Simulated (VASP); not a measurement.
Here is a VASP 6.6.1 calculation.

The input INCAR:

```
PREC     = Accurate       # precision mode
ENCUT    = 500            # plane-wave cutoff, eV
EDIFF    = 1E-6           # SCF threshold, eV
ISMEAR   = 0              # smearing method
SIGMA    = 0.01           # smearing width, eV
LREAL    = F              # projectors in reciprocal space
LASPH    = T              # aspherical terms in the spheres
NELM     = 120            # most SCF steps
ALGO     = Normal         # electronic algorithm
ISIF     = 2              # what is computed and relaxed
LWAVE    = F              # write WAVECAR
LCHARG   = F              # write CHGCAR
GGA      = PE             # functional
NBANDS   = 15             # bands
GGA_COMPAT= F
```

The input KPOINTS:

```
regular mesh
0
Gamma
  3 3 3
```

File POSCAR:

```
CaS
1.0
    0.0000000000      2.7992705300      2.7992705300
    2.7992705300      0.0000000000      2.7992705300
    2.7992705300      2.7992705300      0.0000000000
Ca S
1 1
Direct
    0.0000000000      0.0000000000      0.0000000000
    0.5000000000      0.5000000000      0.5000000000
```

Potentials or basis: VASP PAW PBE potentials, release 64 (Ca_sv, S).

Command:

```console
$ cat potpaw_PBE.64/Ca_sv/POTCAR potpaw_PBE.64/S/POTCAR > POTCAR
$ mpirun -np 1 vasp_std > vasp.out
```

**Question.** Estimate the band gap on the k mesh.

**Answer.** 2.56 eV, indirect (least direct gap 3.29 eV).

**Question.** Predict the pressure.

**Answer.** 4.7 GPa.

Caveat: the k points lie up to 0.65 Å⁻¹ apart. PBE gaps usually lie below the measured ones, often by a third to a half.

Run time: the PBE single point behind this (2 atoms in its input) took 7.4 s on one MPI rank of Intel Xeon Platinum 8375C (Ice Lake). The host was shared with other jobs, which can slow a run.
